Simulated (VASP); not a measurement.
# CdS: single point with r2SCAN

The system is CdS.

```
Cd S
1.0
     4.19099    0.00000    0.00000
     0.00000    5.92695    0.00000
     0.00000    0.00000    4.19099
Cd S
2 2
Direct
  0.00000 0.00000 0.00001
  0.50000 0.50000 0.50001
  0.50000 0.25000 0.00001
  0.00000 0.75000 0.50001
```

```json
{"Program": "VASP 6.6.1", "Task": "single point", "Functional": "r2SCAN", "Potentials or basis": "VASP PAW PBE potentials, release 64 (Cd, S)", "Cutoff": "550 eV", "k mesh": "6 × 6 × 6", "Occupations": "gaussian, width 0.02 eV", "Spin": "no spin polarisation", "Dipole correction": "no", "Further INCAR settings": "ALGO = Normal; EDIFF = 1e-06; NBANDS = 26"}
```

```
Pressure               : -1.2 GPa
Band gap on the k mesh : 1.48 eV
```

Levels at points of the mesh, in eV from the valence-band top:
| k point | band 14 | band 15 | band 16 | band 17 | band 18 | band 19 | band 20 | band 21 | band 22 | band 23 |
| --- | --- | --- | --- | --- | --- | --- | --- | --- | --- | --- |
| (0.00, 0.00, 0.00) | -1.76 | -1.76 | 0.00 | 0.00 | 0.00 | 1.48 | 3.91 | 4.69 | 7.08 | 7.08 |
| (0.50, 0.00, 0.00) | -3.33 | -1.91 | -1.91 | -0.72 | -0.72 | 4.63 | 4.63 | 6.49 | 6.49 | 7.13 |
| (0.00, 0.50, 0.00) | -2.22 | -0.95 | -0.95 | -0.95 | -0.95 | 3.89 | 3.89 | 5.26 | 5.26 | 8.64 |
| (0.50, 0.50, 0.00) | -4.17 | -0.70 | -0.70 | -0.70 | -0.70 | 3.40 | 3.40 | 7.47 | 7.47 | 7.47 |
| (0.50, 0.00, 0.50) | -3.77 | -1.76 | -1.76 | -1.76 | -1.76 | 3.91 | 3.91 | 4.69 | 4.69 | 9.57 |
| (0.50, 0.50, 0.50) | -3.68 | -2.10 | -2.10 | -2.09 | -2.09 | 5.73 | 5.73 | 5.75 | 5.75 | 7.71 |

Run time: 4.4 min on 1 thread of Intel(R) Xeon(R) Processor (Emerald Rapids), on a shared host, peak memory 0.29 GiB.

Caveat: the PAW data sets were made with another functional, which shifts forces and pressure a little.
